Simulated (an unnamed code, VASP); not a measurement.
**LaScN2 in VASP and in the unnamed code**

File INCAR:

```
ALGO = Normal
EDIFF = 1E-6
ENCUT = 520
GGA = PE
ISIF = 2
ISMEAR = -1
LASPH = True
LCHARG = False
LREAL = False
LWAVE = False
NBANDS = 24
NELM = 100
PREC = Accurate
SIGMA = 0.02
```

KPOINTS

```
k-points
0
Gamma
  12 12 4
```

The input POSCAR:

```
LaScN2
1.0
    3.8336152438      0.0000000000      0.0000000000
   -1.9168076219      3.3080990329      0.0000000000
    0.0000000000      0.0000000000      5.7195678437
Sc La N
1 1 2
Direct
    0.3331692444      0.6663384888     -0.0038998915
    0.6670361930      0.3340723860      0.4761261566
    0.3332246186      0.6664492372      0.3524637257
    0.6665699440      0.3331398880      0.9253100092
```

Input for the unnamed code:

```yaml
crystal:
  lattice:
    - [3.8336152438, 0.0, 0.0]
    - [-1.9168076219, 3.3080990329, 0.0]
    - [0.0, 0.0, 5.7195678437]
  atoms:
    - { symbol: Sc, position: [0.3331692444, 0.6663384888, -0.0038998915] }
    - { symbol: La, position: [0.667036193, 0.334072386, 0.4761261566] }
    - { symbol: "N", position: [0.3332246186, 0.6664492372, 0.3524637257] }
    - { symbol: "N", position: [0.666569944, 0.333139888, 0.9253100092] }
kpoints:
  mp_grid: { grid: [12, 12, 4] }
  band_path:
    path:
      - [0.0, 0.0, 0.0]
      - [0.5, 0.0, 0.0]
      - [0.3333333333, 0.3333333333, 0.0]
      - [0.0, 0.0, 0.5]
      - [0.5, 0.0, 0.5]
      - [0.3333333333, 0.3333333333, 0.5]
      - [0.0, 0.5, 0.0]
    npoints: 1
hamiltonian:
  xc: pbe
scf:
  occupations: { method: fermi_dirac, width: 0.02 }
  n_extra_bands: 5
output:
  forces: true
  stress: true
  eigenvalues: true
  write_density: true
  write_potential: true
  elf: true
  volumetric_format: npy
```

Change from the starting cell: uniaxial_x strain +0.4%.

Alike in both runs: task single point; functional PBE; k mesh 12 × 12 × 4; occupations fermi-dirac, width 0.02 eV; no spin polarisation.

|  | VASP | unnamed code |
| --- | --- | --- |
| version | VASP 6.6.1 | unnamed code |
| potentials or method | VASP PAW PBE potentials, release 64 (Sc_sv, La, N) | plane waves, PAW |
| plane-wave cutoff (eV) | 520 | 420 |
| valence electrons in the cell | 32 | 32 |

VASP gave:

```
gap on the k mesh at the Fermi level (eV)                     : 1.99
pressure (GPa)                                                : 0.5
traceless stress, the component that is largest in VASP (GPa) : -0.09
rms of the force components (eV/Å)                            : 0.051
```

Problem. Estimate the unnamed code's values.

Solution. gap on the k mesh at the Fermi level (eV): 1.98; pressure (GPa): 0.4; traceless stress, the component that is largest in VASP (GPa): -0.08; rms of the force components (eV/Å): 0.027.

Atom by atom the forces differ by 0.026 eV/Å (rms over components).

Spin-orbit coupling is off throughout.

Run times:

- unnamed code: 16 s of wall time on 4 threads (processor not recorded), started by `dft run input.yaml --threads 4 --pin off --max-ram 3686MiB --backend cpu --events-out ev --progress --plain --runs-dir out`.

Each time is that of a single run on a shared host, so it is rough. A time includes anything else that the run computed. The unnamed code was a development build.
